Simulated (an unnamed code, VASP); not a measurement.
One calculation of NbInS4, two programs

```
CELL_PARAMETERS angstrom
3.49447 0.00000 0.00000
-1.74723 3.02630 0.00000
0.00000 0.00000 12.90910
ATOMIC_POSITIONS crystal
Nb 0.00000 0.00000 0.00000
In 0.00000 0.00000 0.50000
S 0.66667 0.33333 0.62687
S 0.66667 0.33333 0.11533
S 0.33333 0.66667 0.88467
S 0.33333 0.66667 0.37313
```

Change from the starting cell: species swapped into the SrCaSi4 type (P-3m1, No. 164).

Alike in both runs: functional PBE; k mesh 12 × 12 × 4; occupations gaussian, width 0.1 eV; no spin polarisation.

The unnamed code relaxed the structure, and its values are those at the end. VASP's run is a single point on that final structure, the one shown.

|  | VASP | unnamed code |
| --- | --- | --- |
| version | VASP 6.6.1 | unnamed code |
| potentials or method | VASP PAW PBE potentials, release 64 (Nb_sv, In_d, S) | scalar-relativistic, plane waves, PAW |
| plane-wave cutoff (eV) | 520 | 420 |
| valence electrons in the cell | 50 | 50 |

|  | VASP | unnamed code | unnamed code less VASP |
| --- | --- | --- | --- |
| gap on the k mesh at the Fermi level (eV) | none | none | - |
| pressure (GPa) | -0.2 | 0.0 | +0.17 |
| rms of the force components (eV/Å) | 0.008 | 0.000 | -0.0076 |

A gap of «none» marks a metal or a gap that the smearing closes.

How long it took:

|  | unnamed code | VASP |
| --- | --- | --- |
| wall time | 148 s | not given |
| run on | 1 thread | 1 core |
| processor | Intel Xeon at 2.7 GHz | Intel Xeon Platinum 8488C (Sapphire Rapids) |
| launch command | `dft run input.yaml --threads 1 --pin off --max-ram 2560MiB --backend cpu --events-out ev --progress --plain --runs-dir out` | `mpirun -np 1 vasp_std > vasp.out` |

Each time is that of a single run on a host shared with other jobs, which can slow it. The unnamed code's time covers its whole relaxation, of 8 steps. The unnamed code was a development build. These times show the scale of the cost.
